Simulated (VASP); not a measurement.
A run of VASP 6.6.1 is set up as follows.

The input INCAR:

```
SYSTEM = BAs
ALGO     = Normal         ! electronic algorithm
DIPOL    = 0.5 0.5 0.658
EDIFF    = 1E-6           ! SCF threshold, eV
ENCUT    = 420            ! plane-wave cutoff, eV
GGA      = PS             ! functional
GGA_COMPAT= .False.      
IDIPOL   = 3            
ISIF     = 2              ! what is computed and relaxed
ISMEAR   = 0              ! smearing method
IVDW     = 13             ! dispersion correction
LASPH    = .True.         ! aspherical terms in the spheres
LCHARG   = .False.        ! write CHGCAR
LDIPOL   = .True.       
LREAL    = .False.        ! projectors in reciprocal space
LWAVE    = .False.        ! write WAVECAR
NBANDS   = 11             ! bands
NELM     = 120            ! most SCF steps
NELMDL   = -8           
PREC     = Accurate       ! precision mode
SIGMA    = 0.04           ! smearing width, eV
```

KPOINTS

```
k-points
0
Gamma
  12 12 1
  0 0 0
```

The input POSCAR:

```
BAs
1.0
    3.3565409011      0.0000000000      0.0000000000
   -1.6782704506      2.9068496892      0.0000000000
    0.0000000000      0.0000000000     21.6800000000
B As
1 1
Direct
    0.0000000000      0.0000000000      0.6581116519
    0.3333333333      0.6666666667      0.6581676545
```

Potentials or basis: VASP PAW PBE potentials, release 64 (B, As).

Run with:

```console
$ cat potpaw_PBE.64/B/POTCAR potpaw_PBE.64/As/POTCAR > POTCAR
$ mpirun -np 1 vasp_std > vasp.out
```

Question: Predict the dispersion energy per atom.

Answer: -0.075 eV.

Question: Estimate the band gap on the k mesh.

Answer: 0.73 eV.

Caveat: semilocal functionals underestimate gaps, and a narrow one can read as zero.

Cost: the PBEsol+D4 single point behind this (2 atoms in its input) needed 67 s on one MPI rank of Intel Xeon 8481C. The host was shared, so the time is rough.
